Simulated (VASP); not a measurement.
# MnBi4Se7 (C2/m) in VASP: single point with PBE

Aim: the single point of MnBi4Se7 with PBE.

All numbers are computed with VASP 6.6.1; they aren't measurements. Logs are shortened: lines on timing, memory, paths and dates and some standing lists are left out, and cuts for length are marked.

## 1. The cell of the first run

It takes space group C2/m (No. 12, monoclinic). Conventional cell: a = 13.452 Å, b = 4.135 Å, c = 12.322 Å, α = 90.00°, β = 104.75°, γ = 90.00°. Within 3.7 Å of Bi (site symmetry m) lie 6 Se at 2.82 to 3.03 Å. Bi (site symmetry m) has 7 Se at 2.72 to 3.51 Å within 3.6 Å. Within 3.4 Å of Mn (site symmetry 2/m) lie 6 Se at 2.60 to 2.83 Å. Se (site symmetry m) has 1 Mn at 2.60 Å and 3 Bi at 2.82 to 3.03 Å within 3.4 Å. Se (site symmetry m) has 5 Bi at 2.82 to 3.51 Å and 1 Se at 3.69 Å within 3.7 Å. Se (site symmetry m) has 3 Bi at 2.72 to 3.16 Å and 2 Mn at 2.83 Å and 11 Se at 3.69 to 4.23 Å within 4.3 Å. Within 3.8 Å of Se (site symmetry 2/m) lie 4 Bi at 2.91 Å.

## 2. Single point, PBE

INCAR

```
ALGO     = Normal         # electronic algorithm
EDIFF    = 1E-6           # SCF threshold, eV
ENCUT    = 500            # plane-wave cutoff, eV
GGA      = PE             # functional
GGA_COMPAT= False        
ISIF     = 2              # what is computed and relaxed
ISMEAR   = -1             # smearing method
LASPH    = True           # aspherical terms in the spheres
LCHARG   = False          # write CHGCAR
LREAL    = False          # projectors in reciprocal space
LWAVE    = False          # write WAVECAR
NBANDS   = 70             # bands
NELM     = 120            # most SCF steps
PREC     = Accurate       # precision mode
SIGMA    = 0.1            # smearing width, eV
```

KPOINTS

```
k-points
0
Gamma
  6 6 2
```

POSCAR

```
MnBi4Se7
1.0
    0.0000000000      4.1347140000      0.0000000000
    6.7259410000     -2.0673570000      0.0000000000
    3.1382070000      0.0000000000    -11.9155390000
Bi Mn Se
4 1 7
Direct
    0.1215900000      0.2431800000      0.0723400000
    0.8784100000      0.7568200000      0.9276600000
    0.3212000000      0.6424000000      0.3374300000
    0.6788000000      0.3576000000      0.6625700000
    0.0000000000      0.0000000000      0.5000000000
    0.9690000000      0.9380000000      0.3005000000
    0.0310000000      0.0620000000      0.6995000000
    0.2574000000      0.5148000000      0.8559000000
    0.7426000000      0.4852000000      0.1441000000
    0.3510000000      0.7020000000      0.5473000000
    0.6490000000      0.2980000000      0.4527000000
    0.5000000000      0.0000000000      0.0000000000
```

Potentials or basis: VASP PAW PBE potentials, release 64 (Bi_d, Mn_pv, Se).

Started as:

```bash
> cat potpaw_PBE.64/Bi_d/POTCAR potpaw_PBE.64/Mn_pv/POTCAR potpaw_PBE.64/Se/POTCAR > POTCAR
> mpirun -np 1 vasp_std > vasp.out
```

OUTCAR:

```text
EDIFF = 1E-6
   ENCUT = 500
   GGA = PE
   ISIF = 2
   ISMEAR = -1
   LASPH = True
   LREAL = False
   NELM = 120
   PREC = Accurate

 ion  position               nearest neighbor table
   1  0.122  0.243  0.072-   8 2.82   9 2.90   9 2.90  12 2.91  12 2.91   6 3.03
   2  0.878  0.757  0.928-   9 2.82   8 2.90   8 2.90  12 2.91  12 2.91   7 3.03
   3  0.321  0.642  0.337-  10 2.72   6 2.82   6 2.82  11 3.16  11 3.16
   4  0.679  0.358  0.663-  11 2.72   7 2.82   7 2.82  10 3.16  10 3.16
   5  0.000  0.000  0.500-   6 2.60   7 2.60  10 2.83  11 2.83  11 2.83  10 2.83
   6  0.969  0.938  0.300-   5 2.60   3 2.82   3 2.82   1 3.03
   7  0.031  0.062  0.700-   5 2.60   4 2.82   4 2.82   2 3.03
   8  0.257  0.515  0.856-   1 2.82   2 2.90   2 2.90
   9  0.743  0.485  0.144-   2 2.82   1 2.90   1 2.90
  10  0.351  0.702  0.547-   3 2.72   5 2.83   5 2.83   4 3.16   4 3.16
  11  0.649  0.298  0.453-   4 2.72   5 2.83   5 2.83   3 3.16   3 3.16
  12  0.500  0.000  0.000-   1 2.91   2 2.91   2 2.91   1 2.91

  LATTYP: Found a base centered monoclinic cell.
 ALAT       =    13.4518820000
 B/A-ratio  =     0.3073706713
 C/A-ratio  =     0.9159957887
 COS(beta)  =    -0.2546859931

  Lattice vectors:

 A1 = (  -6.7259410000,  -2.0673570000,   0.0000000000)
 A2 = (  -6.7259410000,   2.0673570000,   0.0000000000)
 A3 = (   3.1382070000,   0.0000000000, -11.9155390000)

Analysis of symmetry for initial positions (statically):
=====================================================================
 Subroutine PRICEL returns:
 Original cell was already a primitive cell.

 Routine SETGRP: Setting up the symmetry group for a
 base centered monoclinic supercell.

 Subroutine GETGRP returns: Found  4 space group operations
 (whereof  4 operations were pure point group operations)
 out of a pool of  4 trial point group operations.

The static configuration has the point symmetry C_2h.

Analysis of symmetry for dynamics (positions and initial velocities):
=====================================================================
 Subroutine PRICEL returns:
 Original cell was already a primitive cell.

 Routine SETGRP: Setting up the symmetry group for a
 base centered monoclinic supercell.

 Subroutine GETGRP returns: Found  4 space group operations
 (whereof  4 operations were pure point group operations)
 out of a pool of  4 trial point group operations.

The dynamic configuration has the point symmetry C_2h.

 Subroutine INISYM returns: Found  4 space group operations
 (whereof  4 operations are pure point group operations),
 and found     1 'primitive' translations

----------------------------------------------------------------------------------------

                                     Primitive cell

  volume of cell :     331.3693

  direct lattice vectors                    reciprocal lattice vectors
     0.000000000  4.134714000  0.000000000     0.074339040  0.241854697  0.019578745
     6.725941000 -2.067357000  0.000000000     0.148678081  0.000000000  0.039157490
     3.138207000  0.000000000-11.915539000     0.000000000  0.000000000 -0.083924026

  length of vectors
     4.134714000  7.036493964 12.321867263     0.253778081  0.153748108  0.083924026

  position of ions in fractional coordinates (direct lattice)
     0.121590000  0.243180000  0.072340000
     0.878410000  0.756820000  0.927660000
     0.321200000  0.642400000  0.337430000
     0.678800000  0.357600000  0.662570000
     0.000000000  0.000000000  0.500000000
     0.969000000  0.938000000  0.300500000
     0.031000000  0.062000000  0.699500000
     0.257400000  0.514800000  0.855900000
     0.742600000  0.485200000  0.144100000
     0.351000000  0.702000000  0.547300000
     0.649000000  0.298000000  0.452700000
     0.500000000  0.000000000  0.000000000

  ion indices of the primitive-cell ions
   primitive index   ion index
                 1           1
                 2           2
                 3           3
                 4           4
                 5           5
                 6           6
                 7           7
                 8           8
                 9           9
                10          10
                11          11
                12          12

----------------------------------------------------------------------------------------

 KPOINTS: k-points

Automatic generation of k-mesh.
 Grid dimensions read from file:
 generate k-points for:    6    6    2

 Generating k-lattice:

  Cartesian coordinates                     Fractional coordinates (reciprocal lattice)
     0.012389840  0.040309116  0.003263124     0.166666667  0.000000000  0.000000000
     0.024779680  0.000000000  0.006526248     0.000000000  0.166666667  0.000000000
     0.000000000  0.000000000 -0.041962013     0.000000000  0.000000000  0.500000000

  Length of vectors
     0.042296347  0.025624685  0.041962013

  Shift w.r.t. Gamma in fractional coordinates (k-lattice)
     0.000000000  0.000000000  0.000000000

 Subroutine IBZKPT returns following result:
 ===========================================

 Found     26 irreducible k-points:

 Following reciprocal coordinates:
            Coordinates               Weight
  0.000000  0.000000  0.000000      1.000000
  0.166667  0.000000  0.000000      4.000000
  0.333333  0.000000  0.000000      4.000000
  0.500000  0.000000  0.000000      2.000000
  0.000000  0.166667  0.000000      2.000000
  0.166667  0.166667  0.000000      4.000000
[... 16 lines left out ...]
  0.000000  0.333333  0.500000      2.000000
  0.166667  0.333333  0.500000      4.000000
 [... further k-points ...]
   k-points           NKPTS =     26   k-points in BZ     NKDIM =     26   number of bands    NBANDS=     70
   number of dos      NEDOS =    301   number of ions     NIONS =     12
   total plane-waves  NPLWV = 145800
   dimension x,y,z NGX =    30 NGY =   54 NGZ =   90
   dimension x,y,z NGXF=    60 NGYF=  108 NGZF=  180
   ions per type =               4   1   7
   NGX,Y,Z   is equivalent  to a cutoff of  12.06, 12.76, 12.14 a.u.
   NGXF,Y,Z  is equivalent  to a cutoff of  24.12, 25.52, 24.29 a.u.
 SYSTEM =  unknown system
   PREC   = accura    normal or accurate (medium, high low for compatibility)
   ISTART =      0    job   : 0-new  1-cont  2-samecut
   ICHARG =      2    charge: 1-file 2-atom 10-const
   ISPIN  =      1    spin polarized calculation?
   LNONCOLLINEAR =      F non collinear calculations
   LSORBIT =      F    spin-orbit coupling
   LASPH  =      T    aspherical Exc in radial PAW
   ENCUT  =  500.0 eV  36.75 Ry    6.06 a.u.   7.54 12.83 22.47*2*pi/ulx,y,z
   NELM   =    120;   NELMIN=  2; NELMDL= -5     # of ELM steps
   EDIFF  = 0.1E-05   stopping-criterion for ELM
   LREAL  =      F    real-space projection
   EDIFFG = 0.1E-04   stopping-criterion for IOM
   NSW    =      0    number of steps for IOM
   IBRION =     -1    ionic relax: 0-MD 1-quasi-New 2-CG
   NFREE  =      0    steps in history (QN), initial steepest desc. (CG)
   ISIF   =      2    stress and relaxation
   ISYM   =      2    0-nonsym 1-usesym 2-fastsym
   POTIM  = 0.5000    time-step for ionic-motion
   TEBEG  =    0.0;   TEEND  =   0.0 temperature during run
   PSTRESS=    0.0 pullay stress
   NELECT =     115.0000    total number of electrons
   NUPDOWN=      -1.0000    fix difference up-down
   EMIN   =  10.00;   EMAX   =-10.00  energy-range for DOS
   EFERMI =   0.00;   METHOD = LEGACY
   ISMEAR =    -1;   SIGMA  =   0.10  broadening in eV -4-tet -1-fermi 0-gaus
   EFERMI_NEDOS =   21; number of points for ismear=-14 and -15
   IALGO  =     38    algorithm
   IMIX   =      4    mixing-type and parameters
     AMIX     =   0.40;   BMIX     =  1.00
     AMIX_MAG =   1.60;   BMIX_MAG =  1.00
  volume/ion in A,a.u.               =      27.61       186.35
  Fermi-wavevector in a.u.,A,eV,Ry     =   1.150456  2.174047 18.007980  1.323549
  Thomas-Fermi vector in A             =   2.287120
   LORBIT       =      0    0 simple, 1 ext, 2 COOP (PROOUT), +10 PAW based schemes
   GGA     = PE    functional components
   LHFCALC =     F    Hartree Fock is set to
   AEXX    =    0.0000 exact exchange contribution
   IVDW    =     0    specifies the selected vdW correction
   LEPSILON=     F    determine dielectric tensor
   LRPA    =     F    only Hartree local field effects (RPA)
 non-spin polarized calculation
  energy-cutoff  :      500.00
  volume of cell :      331.37
 maximum number of plane-waves:      8447
   NGX = 15   NGY = 25   NGZ = 45

 number of electron     114.9999997 magnetization

 Free energy of the ion-electron system (eV)
  ---------------------------------------------------
  ext. energy  EPLUGINS =         0.00000000
  ---------------------------------------------------
  free energy    TOTEN  =       -51.18246061 eV

  energy without entropy =      -50.86790142  energy(sigma->0) =      -51.02518101

 E-fermi :   5.1222     XC(G=0):  -9.4796

 val. band max:        5.1080792575   @ k =   0.0000   0.5000   0.0000
 cond. band min:       5.2115365076   @ k =   0.0000   0.5000   0.5000
 fundamental gap:      0.1034572501
 Fermi energy:         5.1221833076

 k-point     1 :       0.0000    0.0000    0.0000
  band No.  band energies     occupation
      1     -42.5257      2.00000
      2     -42.5218      2.00000
      3     -42.4561      2.00000
      4     -18.5992      2.00000
      5     -18.5988      2.00000
      6     -18.5892      2.00000
[... 61 lines left out ...]
     68       7.9523      0.00000
     69       7.9634      0.00000
[... 1654 lines left out ...]
     68       7.6663      0.00000
     69       7.8514      0.00000

 [... further k-points ...]

 [bands above 69 left out]

------------------------ aborting loop because EDIFF is reached ----------------------------------------

  FORCE on cell =-STRESS in cart. coord.  units (eV):
  Direction    XX          YY          ZZ          XY          YZ          ZX
  --------------------------------------------------------------------------------------
  -------------------------------------------------------------------------------------
  Total       -0.3407405     -0.9734024      1.1932575      0.0000000      0.0000000      0.2362967
  in kB       -1.6474877     -4.7064213      5.7694249      0.0000000      0.0000000      1.1424996
  external PRESSURE =      -0.1948280 kB  Pullay stress =       0.0000000 kB

 VOLUME and BASIS-vectors are now :
 -----------------------------------------------------------------------------
  energy-cutoff  :      500.00
  volume of cell :      331.37
      direct lattice vectors                 reciprocal lattice vectors
     0.000000000  4.134714000  0.000000000     0.074339040  0.241854697  0.019578745
     6.725941000 -2.067357000  0.000000000     0.148678081  0.000000000  0.039157490
     3.138207000  0.000000000-11.915539000     0.000000000  0.000000000 -0.083924026

 POSITION                                       TOTAL-FORCE (eV/Angst)
 -----------------------------------------------------------------------------------
      1.86263     -0.00000     -0.86197         0.058460     -0.000000     -0.024402
      8.00152      2.06736    -11.05357        -0.058460     -0.000000      0.024402
      5.37967     -0.00000     -4.02066        -0.320798     -0.000000      0.415871
      4.48448      2.06736     -7.89488         0.320798     -0.000000     -0.415871
      1.56910      0.00000     -5.95777         0.000000      0.000000      0.000000
      7.25196      2.06736     -3.58062         0.518983     -0.000000     -1.041938
      2.61218      0.00000     -8.33492        -0.518983     -0.000000      1.041938
      6.14851     -0.00000    -10.19851        -0.020108     -0.000000      0.269581
      3.71564      2.06736     -1.71703         0.020108      0.000000     -0.269581
      6.43915      0.00000     -6.52137         1.283968     -0.000000      0.043508
      3.42500      2.06736     -5.39416        -1.283968     -0.000000     -0.043508
      0.00000      2.06736      0.00000         0.000000     -0.000000      0.000000
 -----------------------------------------------------------------------------------
    total drift:                               -0.000000     -0.000000      0.000000

  FREE ENERGIE OF THE ION-ELECTRON SYSTEM (eV)
  ---------------------------------------------------
  free  energy   TOTEN  =       -51.1824606123 eV

  energy  without entropy=      -50.8679014163  energy(sigma->0) =      -51.02518101
```

It took 28 min on 1 thread of Intel Xeon 8259CL, shared host; peak memory 0.66 GiB.

Results:

| Property | Result |
| --- | --- |
| Free energy | -51.1825 eV |
| Pressure | 0.0 GPa |
| Largest force | 1.285 eV/Å |
| Band gap on the k mesh | zero (an odd number of electrons rules out a gap without spin polarisation) |

Forces in eV/Å, atoms in the order of the input:
```
Bi   0.058  0.000 -0.024
Bi  -0.058  0.000  0.024
Bi  -0.321  0.000  0.416
Bi   0.321  0.000 -0.416
Mn   0.000  0.000  0.000
Se   0.519  0.000 -1.042
Se  -0.519  0.000  1.042
Se  -0.020  0.000  0.270
Se   0.020  0.000 -0.270
Se   1.284  0.000  0.044
Se  -1.284  0.000 -0.044
Se   0.000  0.000  0.000
```

Caveat: spin-orbit coupling is left out, which moves the levels of the heavy elements; the run has no spin polarisation; semilocal functionals often make such compounds metallic where correlation or magnetic order opens a gap, which also shifts bond lengths; forces of over 1 eV/Å act on the atoms, so gaps and moduli don't describe the material at rest. With open d or f shells a metallic result of PBE can be an artefact of self-interaction; +U or a hybrid may open a gap.
